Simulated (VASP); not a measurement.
# WS2 (g.a) in VASP: single point with PBEsol+D3(BJ)

Aim: the single point of WS2 (g.a) with PBEsol+D3(BJ).

All numbers are computed with VASP 6.6.1; they aren't measurements. Logs are shortened: lines on timing, memory, paths and dates and some standing lists are left out, and cuts for length are marked.

## 1. The cell of the first run

The cell holds a slab with vacuum, 12 atoms: a = 6.244 Å, b = 6.244 Å, c = 24.240 Å, α = 90.00°, β = 90.00°, γ = 120.00°.

## 2. Single point, PBEsol+D3(BJ)

INCAR

```
SYSTEM = WS2
PREC = Accurate
ENCUT = 520
EDIFF = 1E-6
ISMEAR = 0
SIGMA = 0.04
LREAL = .FALSE.
LASPH = .TRUE.
NELM = 100
ALGO = Normal
ISIF = 2
LWAVE = .FALSE.
LCHARG = .FALSE.
LDIPOL = .TRUE.
IDIPOL = 3
DIPOL = 0.5 0.5 0.378
GGA = PS
IVDW = 12
NBANDS = 64
```

KPOINTS

```
Automatic mesh
0
G
  6 6 1
  0 0 0
```

POSCAR

```
WS2
1.0
    6.2444281070      0.0000000000      0.0000000000
   -3.1222140535      5.4078333728      0.0000000000
    0.0000000000      0.0000000000     24.2400000000
S W
8 4
Direct
    0.3333333333      0.1666666667      0.3133987360
    0.3333835606      0.6657606418      0.3133992725
    0.8324710794      0.1648359870      0.3133990370
    0.8343154361      0.6657941645      0.3133975682
    0.3331695744      0.1677117949      0.4429560066
    0.3333964825      0.6657676479      0.4433863397
    0.8314115307      0.1636374641      0.4429592143
    0.8355210617      0.6659443502      0.4429361531
    0.1657446253      0.3327000382      0.3782992140
    0.1679488104      0.8333896288      0.3782955089
    0.6666934147      0.3324198318      0.3782908875
    0.6664488407      0.8312183778      0.3782961558
```

Potentials or basis: VASP PAW PBE potentials, release 64 (S, W_sv).

Command:

```bash
cat potpaw_PBE.64/S/POTCAR potpaw_PBE.64/W_sv/POTCAR > POTCAR
mpirun -np 1 vasp_std > vasp.out
```

OUTCAR:

```text
SYSTEM = WS2
   PREC = Accurate
   ENCUT = 520
   EDIFF = 1E-6
   ISMEAR = 0
   LREAL = .FALSE.
   LASPH = .TRUE.
   NELM = 100
   ISIF = 2
   GGA = PS
   IVDW = 12
 IVDW          = 12

 ion  position               nearest neighbor table
   1  0.333  0.167  0.313-  10 2.39  11 2.39   9 2.39
   2  0.333  0.666  0.313-  10 2.39  12 2.39   9 2.39
   3  0.832  0.165  0.313-   9 2.39  11 2.39  12 2.39
   4  0.834  0.666  0.313-  12 2.39  11 2.39  10 2.39
   5  0.333  0.168  0.443-   9 2.38  11 2.39  10 2.39
   6  0.333  0.666  0.443-  12 2.39   9 2.39  10 2.39
   7  0.831  0.164  0.443-  12 2.39  11 2.39   9 2.39
   8  0.836  0.666  0.443-  10 2.38  11 2.39  12 2.39
   9  0.166  0.333  0.378-   5 2.38   2 2.39   3 2.39   7 2.39   1 2.39   6 2.39  11 3.12  10 3.12
                            12 3.12  12 3.12  10 3.12  11 3.13
  10  0.168  0.833  0.378-   8 2.38   2 2.39   1 2.39   5 2.39   4 2.39   6 2.39  11 3.12  12 3.12
                             9 3.12   9 3.12  12 3.12  11 3.13
  11  0.667  0.332  0.378-   8 2.39   7 2.39   5 2.39   1 2.39   3 2.39   4 2.39  10 3.12   9 3.12
                            12 3.12  12 3.13   9 3.13  10 3.13
  12  0.666  0.831  0.378-   7 2.39   2 2.39   4 2.39   8 2.39   3 2.39   6 2.39  11 3.12  10 3.12
                             9 3.12   9 3.12  10 3.12  11 3.13

  LATTYP: Found a hexagonal cell.
 ALAT       =     6.2444281070
 C/A-ratio  =     3.8818606900

  Lattice vectors:

 A1 = (   6.2444281070,   0.0000000000,   0.0000000000)
 A2 = (  -3.1222140535,   5.4078333728,   0.0000000000)
 A3 = (   0.0000000000,   0.0000000000,  24.2400000000)

Analysis of symmetry for initial positions (statically):
=====================================================================
 Subroutine PRICEL returns:
 Original cell was already a primitive cell.

 Routine SETGRP: Setting up the symmetry group for a
 hexagonal supercell.

 Subroutine GETGRP returns: Found  1 space group operations
 (whereof  1 operations were pure point group operations)
 out of a pool of 24 trial point group operations.

The static configuration has the point symmetry C_1 .

Analysis of symmetry for dynamics (positions and initial velocities):
=====================================================================
 Subroutine PRICEL returns:
 Original cell was already a primitive cell.

 Routine SETGRP: Setting up the symmetry group for a
 hexagonal supercell.

 Subroutine GETGRP returns: Found  1 space group operations
 (whereof  1 operations were pure point group operations)
 out of a pool of 24 trial point group operations.

The dynamic configuration has the point symmetry C_1 .

 Subroutine INISYM returns: Found  1 space group operations
 (whereof  1 operations are pure point group operations),
 and found     1 'primitive' translations

----------------------------------------------------------------------------------------

                                     Primitive cell

  volume of cell :     818.5564

  direct lattice vectors                    reciprocal lattice vectors
     6.244428107  0.000000000  0.000000000     0.160142768  0.092458470  0.000000000
    -3.122214054  5.407833373  0.000000000     0.000000000  0.184916940  0.000000000
     0.000000000  0.000000000 24.240000000     0.000000000  0.000000000  0.041254125

  length of vectors
     6.244428107  6.244428107 24.240000000     0.184916940  0.184916940  0.041254125

  position of ions in fractional coordinates (direct lattice)
     0.333333333  0.166666667  0.313398736
     0.333383561  0.665760642  0.313399272
     0.832471079  0.164835987  0.313399037
     0.834315436  0.665794164  0.313397568
     0.333169574  0.167711795  0.442956007
     0.333396482  0.665767648  0.443386340
     0.831411531  0.163637464  0.442959214
     0.835521062  0.665944350  0.442936153
     0.165744625  0.332700038  0.378299214
     0.167948810  0.833389629  0.378295509
     0.666693415  0.332419832  0.378290888
     0.666448841  0.831218378  0.378296156

  ion indices of the primitive-cell ions
   primitive index   ion index
                 1           1
                 2           2
                 3           3
                 4           4
                 5           5
                 6           6
                 7           7
                 8           8
                 9           9
                10          10
                11          11
                12          12

----------------------------------------------------------------------------------------

 KPOINTS: Automatic mesh

Automatic generation of k-mesh.
 Grid dimensions read from file:
 generate k-points for:    6    6    1

 Generating k-lattice:

  Cartesian coordinates                     Fractional coordinates (reciprocal lattice)
     0.026690461  0.015409745  0.000000000     0.166666667  0.000000000  0.000000000
     0.000000000  0.030819490  0.000000000     0.000000000  0.166666667  0.000000000
     0.000000000  0.000000000  0.041254125     0.000000000  0.000000000  1.000000000

  Length of vectors
     0.030819490  0.030819490  0.041254125

  Shift w.r.t. Gamma in fractional coordinates (k-lattice)
     0.000000000  0.000000000  0.000000000

 Subroutine IBZKPT returns following result:
 ===========================================

 Found     20 irreducible k-points:

 Following reciprocal coordinates:
            Coordinates               Weight
  0.000000  0.000000  0.000000      1.000000
  0.166667  0.000000  0.000000      2.000000
  0.000000  0.166667  0.000000      2.000000
 -0.166667  0.166667  0.000000      2.000000
  0.333333  0.000000  0.000000      2.000000
  0.000000  0.333333  0.000000      2.000000
[... 12 lines left out ...]
  0.500000 -0.166667  0.000000      2.000000
  0.333333  0.333333  0.000000      2.000000
   k-points           NKPTS =     20   k-points in BZ     NKDIM =     20   number of bands    NBANDS=     64
   number of dos      NEDOS =    301   number of ions     NIONS =     12
   total plane-waves  NPLWV = 414720
   dimension x,y,z NGX =    48 NGY =   48 NGZ =  180
   dimension x,y,z NGXF=    96 NGYF=   96 NGZF=  360
   ions per type =               8   4
   NGX,Y,Z   is equivalent  to a cutoff of  12.78, 12.78, 12.34 a.u.
   NGXF,Y,Z  is equivalent  to a cutoff of  25.56, 25.56, 24.69 a.u.
 SYSTEM =  WS2
   PREC   = accura    normal or accurate (medium, high low for compatibility)
   ISTART =      0    job   : 0-new  1-cont  2-samecut
   ICHARG =      2    charge: 1-file 2-atom 10-const
   ISPIN  =      1    spin polarized calculation?
   LNONCOLLINEAR =      F non collinear calculations
   LSORBIT =      F    spin-orbit coupling
   LASPH  =      T    aspherical Exc in radial PAW
   ENCUT  =  520.0 eV  38.22 Ry    6.18 a.u.  11.61 11.61 45.07*2*pi/ulx,y,z
   NELM   =    100;   NELMIN=  2; NELMDL= -5     # of ELM steps
   EDIFF  = 0.1E-05   stopping-criterion for ELM
   LREAL  =      F    real-space projection
   EDIFFG = 0.1E-04   stopping-criterion for IOM
   NSW    =      0    number of steps for IOM
   IBRION =     -1    ionic relax: 0-MD 1-quasi-New 2-CG
   NFREE  =      0    steps in history (QN), initial steepest desc. (CG)
   ISIF   =      2    stress and relaxation
   ISYM   =      2    0-nonsym 1-usesym 2-fastsym
   POTIM  = 0.5000    time-step for ionic-motion
   TEBEG  =    0.0;   TEEND  =   0.0 temperature during run
   PSTRESS=    0.0 pullay stress
   NELECT =     104.0000    total number of electrons
   NUPDOWN=      -1.0000    fix difference up-down
   EMIN   =  10.00;   EMAX   =-10.00  energy-range for DOS
   EFERMI =   0.00;   METHOD = LEGACY
   ISMEAR =     0;   SIGMA  =   0.04  broadening in eV -4-tet -1-fermi 0-gaus
   EFERMI_NEDOS =   21; number of points for ismear=-14 and -15
   IALGO  =     38    algorithm
   IMIX   =      4    mixing-type and parameters
     AMIX     =   0.40;   BMIX     =  1.00
     AMIX_MAG =   1.60;   BMIX_MAG =  1.00
  volume/ion in A,a.u.               =      68.21       460.32
  Fermi-wavevector in a.u.,A,eV,Ry     =   0.823006  1.555256  9.215758  0.677339
  Thomas-Fermi vector in A             =   1.934441
   LORBIT       =      0    0 simple, 1 ext, 2 COOP (PROOUT), +10 PAW based schemes
   GGA     = PS    functional components
   LHFCALC =     F    Hartree Fock is set to
   AEXX    =    0.0000 exact exchange contribution
   IVDW    =    12    specifies the selected vdW correction
   LEPSILON=     F    determine dielectric tensor
   LRPA    =     F    only Hartree local field effects (RPA)
 non-spin polarized calculation
 Gauss-broadening in eV      SIGMA  =   0.04
  energy-cutoff  :      520.00
  volume of cell :      818.56
 maximum number of plane-waves:     22153
 NGX is ok and might be reduce to    48
   NGX = 23   NGY = 23   NGZ = 91

 dipolmoment           0.000000      0.000000     -0.000280 electrons x Angstroem

 number of electron     103.9999996 magnetization

 dipolmoment           0.000000      0.000000      0.000385 electrons x Angstroem

 Free energy of the ion-electron system (eV)
  ---------------------------------------------------
  ext. energy  EPLUGINS =         0.00000000
  ---------------------------------------------------
  free energy    TOTEN  =      -100.96360374 eV

  energy without entropy =     -100.96360374  energy(sigma->0) =     -100.96360374

 E-fermi :  -2.2524     XC(G=0):  -3.2551

 val. band max:       -2.4502777140   @ k =   0.3333   0.3333   0.0000
 cond. band min:      -0.4636642033   @ k =   0.3333   0.3333   0.0000
 fundamental gap:      1.9866135107
 Fermi energy:        -2.2524105162

 k-point     1 :       0.0000    0.0000    0.0000
  band No.  band energies     occupation
      1     -76.3238      2.00000
      2     -76.3019      2.00000
      3     -76.3018      2.00000
      4     -76.3006      2.00000
      5     -40.8108      2.00000
      6     -40.8108      2.00000
[... 56 lines left out ...]
     63       1.6470      0.00000
     64       1.6613      0.00000

 k-point     2 :       0.1667    0.0000    0.0000
  band No.  band energies     occupation
      1     -76.3223      2.00000
      2     -76.3031      2.00000
      3     -76.3019      2.00000
      4     -76.3008      2.00000
      5     -40.7963      2.00000
      6     -40.7956      2.00000
[... 56 lines left out ...]
     63       1.5907      0.00000
     64       1.7866      0.00000

 k-point     3 :       0.0000    0.1667    0.0000
  band No.  band energies     occupation
      1     -76.3223      2.00000
      2     -76.3031      2.00000
      3     -76.3018      2.00000
      4     -76.3009      2.00000
      5     -40.7963      2.00000
      6     -40.7956      2.00000
[... 1128 lines left out ...]
     63       0.9707      0.00000
     64       1.5184      0.00000

 k-point    20 :       0.3333    0.3333    0.0000
  band No.  band energies     occupation
      1     -76.3103      2.00000
      2     -76.3101      2.00000
      3     -76.3091      2.00000
      4     -76.2986      2.00000
      5     -40.7074      2.00000
      6     -40.6675      2.00000
[... 56 lines left out ...]
     63       0.8140      0.00000
     64       1.7693      0.00000

------------------------ aborting loop because EDIFF is reached ----------------------------------------

 vacuum level on the upper side and lower side of the slab       (xc-potential included)        -0.007        -0.009

 Edisp (eV)   -3.03088

 E8    (eV) :    -2.0425

  FORCE on cell =-STRESS in cart. coord.  units (eV):
  Direction    XX          YY          ZZ          XY          YZ          ZX
  --------------------------------------------------------------------------------------
  -------------------------------------------------------------------------------------
  Total       0.49620     0.49641     0.55728     0.00000    -0.00012     0.00054
  in kB       0.97123     0.97163     1.09077     0.00001    -0.00023     0.00105
  external pressure =        1.01 kB  Pullay stress =        0.00 kB

 VOLUME and BASIS-vectors are now :
 -----------------------------------------------------------------------------
  energy-cutoff  :      520.00
  volume of cell :      818.56
      direct lattice vectors                 reciprocal lattice vectors
     6.244428107  0.000000000  0.000000000     0.160142768  0.092458470  0.000000000
    -3.122214054  5.407833373  0.000000000     0.000000000  0.184916940  0.000000000
     0.000000000  0.000000000 24.240000000     0.000000000  0.000000000  0.041254125

 POSITION                                       TOTAL-FORCE (eV/Angst)
 -----------------------------------------------------------------------------------
      1.56111      0.90131      7.59679        -0.000553     -0.002429     -0.024826
      0.00314      3.60032      7.59680        -0.000003     -0.000141     -0.030704
      4.68365      0.89141      7.59679         0.002641      0.000989     -0.024852
      3.13107      3.60050      7.59676        -0.002178      0.001618     -0.024682
      1.55682      0.90696     10.73725         0.059376     -0.070744      0.116533
      0.00320      3.60036     10.74768        -0.000906      0.000232     -0.026551
      4.68078      0.88492     10.73733         0.032578      0.085248      0.115479
      3.13813      3.60132     10.73677        -0.090813     -0.014804      0.122996
     -0.00378      1.79919      9.16997         0.029860     -0.002160     -0.048335
     -1.55328      4.50683      9.16988        -0.016760     -0.024494     -0.048676
      3.12523      1.79767      9.16977         0.000212     -0.000188     -0.077746
      1.56635      4.49509      9.16990        -0.013453      0.026873     -0.048636
 -----------------------------------------------------------------------------------
    total drift:                                0.000178     -0.000282     -0.000657

  FREE ENERGIE OF THE ION-ELECTRON SYSTEM (eV)
  ---------------------------------------------------
  free  energy   TOTEN  =      -103.9944880685 eV

  energy  without entropy=     -103.9944880685  energy(sigma->0) =     -103.99448807

 vacuum level on the upper side and lower side of the slab         3.221         3.219
```

Run time: 40 min. Hardware: 1 thread of Intel Xeon Platinum 8259CL at 2.50GHz (Skylake/Cascade Lake), shared host; peak memory 1.3 GiB.

What came out:

```yaml
Free_energy: -103.9945 eV
Largest_force: 0.154 eV/Å
Band_gap_on_the_k_mesh: 1.99 eV
Dispersion_energy_per_atom: -0.253 eV
```

Forces on the atoms (eV/Å):
```
S   -0.001 -0.002 -0.025
S    0.000  0.000 -0.031
S    0.003  0.001 -0.025
S   -0.002  0.002 -0.025
S    0.059 -0.071  0.117
S   -0.001  0.000 -0.027
S    0.033  0.085  0.115
S   -0.091 -0.015  0.123
W    0.030 -0.002 -0.048
W   -0.017 -0.024 -0.049
W    0.000  0.000 -0.078
W   -0.013  0.027 -0.049
```

Caveat: the PAW data sets were made with another functional, which shifts forces and pressure a little; spin-orbit coupling is left out, which moves the levels of the heavy elements.
